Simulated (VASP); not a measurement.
A run of VASP 6.6.1 is set up as follows.

File INCAR:

```
SYSTEM = Al6N
PREC = Accurate
ENCUT = 600
EDIFF = 1E-6
ISMEAR = 0
SIGMA = 0.2
LREAL = .False.
LASPH = .True.
NELM = 120
ALGO = Normal
ISIF = 2
LWAVE = .False.
LCHARG = .False.
GGA = PE
NBANDS = 20
GGA_COMPAT = .False.
```

The input KPOINTS:

```
Automatic mesh
0
Gamma
  5 5 2
  0 0 0
```

POSCAR

```
Al6N
1.0
    5.3632289088     -0.0000000038      0.0000000000
   -2.6816144511      4.6446924833      0.0000000000
    0.0000000000      0.0000000000      8.5824179838
Al N
6 1
Direct
    0.0000000000      0.0000000000      0.1995481491
    0.0000000000      0.0000000000      0.8004518509
    0.0000000000      0.0000000000      0.5000000000
    0.5000000000      0.0000000000      0.5000000000
    0.0000000000      0.5000000000      0.5000000000
    0.5000000000      0.5000000000      0.5000000000
    0.0000000000      0.0000000000      0.0000000000
```

Potentials or basis: VASP PAW PBE potentials, release 64 (Al, N).

Run with:

```sh
$ cat potpaw_PBE.64/Al/POTCAR potpaw_PBE.64/N/POTCAR > POTCAR
$ mpirun -np 1 vasp_std > vasp.out
```

(1) Predict the band gap on the k mesh.

(2) What does it give for the pressure?

(3) Predict the largest force.

Answers

(1) zero (an odd number of electrons rules out a gap without spin polarisation).

(2) 0.3 GPa.

(3) 0.011 eV/Å.

Caveat: the k points lie up to 0.37 Å⁻¹ apart, too coarse for converged energies and pressures of a metal.

Time and hardware: the PBE single point behind this (7 atoms in its input) took 57 s of wall time on one MPI rank of Intel Xeon 8481C. The host was shared with other jobs, which can slow a run.
